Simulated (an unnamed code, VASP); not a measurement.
Two plane-wave programs on SnSe

Contents of INCAR:

```
SYSTEM = SnSe
  ALGO = Normal
  EDIFF = 1E-6
  ENCUT = 520
  GGA = PE
  ISIF = 2
  ISMEAR = -1
  LASPH = .TRUE.
  LCHARG = .FALSE.
  LREAL = .FALSE.
  LWAVE = .FALSE.
  NBANDS = 17
  NELM = 80
  PREC = Accurate
  SIGMA = 0.02
```

Contents of KPOINTS:

```
k-points
0
G
  6 6 6
  0 0 0
```

The input POSCAR:

```
SnSe
1.0
    0.0000000000      3.4556036489      3.4556036489
    3.4556036489      0.0000000000      3.4556036489
    3.4556036489      3.4556036489      0.0000000000
Sn Se
1 1
Direct
    0.0000000000      0.0000000000      0.0000000000
    0.2500000000      0.2500000000      0.2500000000
```

Input for the unnamed code:

```yaml
crystal:
  lattice:
    - [0.0, 3.4556036489, 3.4556036489]
    - [3.4556036489, 0.0, 3.4556036489]
    - [3.4556036489, 3.4556036489, 0.0]
  atoms:
    - { symbol: Sn, position: [0.0, 0.0, 0.0] }
    - { symbol: Se, position: [0.25, 0.25, 0.25] }
kpoints:
  mp_grid: { grid: [6, 6, 6] }
hamiltonian:
  xc: pbe
scf:
  occupations: { method: fermi_dirac, width: 0.02 }
  n_extra_bands: 4
output:
  forces: true
  stress: true
  eigenvalues: true
```

Alike in both runs: task single point; functional PBE; k mesh 6 × 6 × 6; occupations fermi-dirac, width 0.02 eV; no spin polarisation.

```csv
,VASP,unnamed code
version,VASP 6.6.1,unnamed code
potentials or method,"VASP PAW PBE potentials, release 64 (Sn_d, Se)","plane waves, PAW"
plane-wave cutoff (eV),520,420
valence electrons in the cell,20,30
```

|  | VASP | unnamed code | unnamed code less VASP |
| --- | --- | --- | --- |
| pressure (GPa) | -1.6 | -1.6 | 0.00 |

With one functional, cell and mesh, what is left measures potentials, basis and numerics. VASP's potentials hold 20 valence electrons a cell and the unnamed code's 30, so a difference there can come from the potentials and not from the codes.

Time and hardware:

- unnamed code: 1.3 s of wall time on 2 threads of an Arm Neoverse V2, started by `dft run input.yaml --threads 2 --pin off --max-ram 2764MiB --backend cpu --events-out ev --progress --plain --runs-dir out`.

Each time is that of a single run on a host shared with other jobs, which can slow it. A run may also have computed things that aren't shown. The unnamed code was a development build. These times show the scale of the cost.
